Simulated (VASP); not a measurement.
# MgS (Immm) in VASP: notebook, part 2 of 2

VASP 6.6.1.

## (3) Single point, PBEsol (strained cell)

INCAR reads:

```
ALGO = Normal
EDIFF = 1E-6
ENCUT = 600
GGA = PS
GGA_COMPAT = F
ISIF = 2
ISMEAR = 0
LASPH = T
LCHARG = F
LREAL = F
LWAVE = F
NBANDS = 11
NELM = 120
PREC = Accurate
SIGMA = 0.02
```

KPOINTS reads:

```
k-points
0
Gamma
  6 6 6
```

POSCAR reads:

```
MgS
1.0
   -0.0159368292      2.5812347687      2.5965231565
    2.5812347687     -0.0159368292      2.5965231565
    2.5652979395      2.5652979395      0.0000000000
Mg S
1 1
Direct
    0.0000000000      0.0000000000      0.0000000000
    0.5000000000      0.5000000000      0.5000000000
```

Potentials or basis: VASP PAW PBE potentials, release 64 (Mg, S).

Started as:

```
cat potpaw_PBE.64/Mg/POTCAR potpaw_PBE.64/S/POTCAR > POTCAR
mpirun -np 1 vasp_std > vasp.out
```

OUTCAR:

```text
EDIFF = 1E-6
   ENCUT = 600
   GGA = PS
   ISIF = 2
   ISMEAR = 0
   LASPH = T
   LREAL = F
   NELM = 120
   PREC = Accurate

 ion  position               nearest neighbor table
   1  0.000  0.000  0.000-   2 2.58   2 2.58   2 2.58   2 2.58   2 2.60   2 2.60
   2  0.500  0.500  0.500-   1 2.58   1 2.58   1 2.58   1 2.58   1 2.60   1 2.60

  LATTYP: Found a body centered orthorhombic cell.
 ALAT       =     3.6278791376
 B/A-ratio  =     1.0124249343
 C/A-ratio  =     1.4314275961

[... 525 lines left out ...]

------------------------ aborting loop because EDIFF is reached ----------------------------------------

  FORCE on cell =-STRESS in cart. coord.  units (eV):
  Direction    XX          YY          ZZ          XY          YZ          ZX
  --------------------------------------------------------------------------------------
  -------------------------------------------------------------------------------------
  Total        0.1090034      0.1090034     -0.0386581      0.1472410      0.0000000      0.0000000
  in kB        5.0476605      5.0476605     -1.7901523      6.8183388      0.0000000      0.0000000
  external PRESSURE =       2.7683895 kB  Pullay stress =       0.0000000 kB

 VOLUME and BASIS-vectors are now :
 -----------------------------------------------------------------------------
  energy-cutoff  :      600.00
  volume of cell :       34.60
      direct lattice vectors                 reciprocal lattice vectors
    -0.015936829  2.581234769  2.596523156    -0.192517121  0.192517121  0.192565200
     2.581234769 -0.015936829  2.596523156     0.192517121 -0.192517121  0.192565200
     2.565297940  2.565297940  0.000000000     0.194909134  0.194909134 -0.192565200

 POSITION                                       TOTAL-FORCE (eV/Angst)
 -----------------------------------------------------------------------------------
      0.00000      0.00000      0.00000         0.000000     -0.000000      0.000000
      2.56530      2.56530      2.59652        -0.000000      0.000000      0.000000
 -----------------------------------------------------------------------------------
    total drift:                               -0.000000     -0.000000      0.000000

  FREE ENERGIE OF THE ION-ELECTRON SYSTEM (eV)
  ---------------------------------------------------
  free  energy   TOTEN  =        -9.0711936923 eV

  energy  without entropy=       -9.0711936923  energy(sigma->0) =       -9.07119369
```

stdout:

```text
POSCAR found type information on POSCAR MgS
 POSCAR found :  2 types and       2 ions
 scaLAPACK will be used
 -----------------------------------------------------------------------------
|                                                                             |
|                                                                             |
|     You enforced a specific xc type in the INCAR file but a different       |
|     I HOPE YOU KNOW WHAT YOU ARE DOING!                                     |
|                                                                             |
 -----------------------------------------------------------------------------

 LDA part: xc-table for (Slater+PW92), standard interpolation
 POSCAR, INCAR and KPOINTS ok, starting setup
 FFT: planning ... GRIDC
 FFT: planning ... GRID_SOFT
 FFT: planning ... GRID
 WAVECAR not read
 entering main loop
```

It took 44 s on 1 thread of Intel Xeon (Emerald Rapids), shared host; peak memory 0.18 GiB.

Results:

* Free energy: -9.0712 eV
* Pressure: 0.3 GPa
* Band gap on the k mesh: 2.68 eV (least direct gap 3.68 eV)

Caveat: the cell differs from its parent crystal (strained cell); the PAW data sets were made with another functional, which shifts forces and pressure a little.

## (4) Relaxation of the atoms, PBEsol (strained cell)

INCAR reads:

```
SYSTEM = MgS
PREC     = Accurate       ! precision mode
ENCUT    = 520            ! plane-wave cutoff, eV
EDIFF    = 1E-7           ! SCF threshold, eV
ISMEAR   = 0              ! smearing method
SIGMA    = 0.02           ! smearing width, eV
LREAL    = .FALSE.        ! projectors in reciprocal space
LASPH    = .TRUE.         ! aspherical terms in the spheres
NELM     = 120            ! most SCF steps
ALGO     = Normal         ! electronic algorithm
ISIF     = 2              ! what is computed and relaxed
LWAVE    = .FALSE.        ! write WAVECAR
LCHARG   = .FALSE.        ! write CHGCAR
GGA      = PS             ! functional
IBRION   = 2              ! ionic algorithm
NSW      = 60             ! ionic steps
EDIFFG   = -0.002         ! ionic threshold
GGA_COMPAT= .FALSE.      
NELMIN   = 4
```

KPOINTS reads:

```
Automatic mesh
0
G
  6 6 6
  0 0 0
```

POSCAR reads:

```
MgS
1.0
   -0.0157778962      2.5810758357      2.5963365394
    2.5810758357     -0.0157778962      2.5963365394
    2.5652979395      2.5652979395      0.0000000000
Mg S
1 1
Direct
    0.0000000000      0.0000000000      0.0000000000
    0.5000000000      0.5000000000      0.5000000000
```

Started as:

```
cat potpaw_PBE.64/Mg/POTCAR potpaw_PBE.64/S/POTCAR > POTCAR
mpirun -np 1 vasp_std > vasp.out
```

Run time: 14 s. Hardware: 1 thread of Intel Xeon 8481C, shared host; peak memory 0.16 GiB.

It converged, with:

```
Free energy             : -9.0707 eV
Pressure after relaxing : 0.3 GPa
Band gap on the k mesh  : 2.68 eV (least direct gap 3.68 eV)
```

Stress tensor (GPa, compression positive):
```
 0.51  0.68  0.00
 0.68  0.51  0.00
 0.00  0.00 -0.17
```

Final structure:
```
CELL_PARAMETERS angstrom
-0.01578 2.58108 2.59634
2.58108 -0.01578 2.59634
2.56530 2.56530 0.00000
ATOMIC_POSITIONS crystal
Mg 0.00000 0.00000 0.00000
S 0.50000 0.50000 0.50000
```

Levels at points of the mesh, in eV from the valence-band top:
| k point | band 1 | band 2 | band 3 | band 4 | band 5 | band 6 | band 7 | band 8 |
| --- | --- | --- | --- | --- | --- | --- | --- | --- |
| (0.00, 0.00, 0.00) | -12.84 | -0.12 | -0.03 | 0.00 | 3.68 | 7.71 | 7.75 | 7.92 |
| (0.50, 0.00, 0.00) | -11.48 | -5.06 | -0.67 | -0.61 | 4.42 | 6.77 | 6.92 | 10.22 |
| (0.50, 0.50, 0.00) | -11.09 | -4.41 | -1.86 | -1.70 | 2.70 | 4.16 | 11.96 | 12.81 |
| (0.00, 0.00, 0.50) | -11.45 | -5.02 | -0.71 | -0.68 | 4.33 | 6.74 | 6.76 | 10.19 |
| (0.50, 0.00, 0.50) | -11.06 | -4.40 | -1.83 | -1.78 | 2.68 | 4.13 | 12.00 | 12.82 |

Caveat: the cell differs from its parent crystal (strained cell); the PAW data sets were made with another functional, which shifts forces and pressure a little.
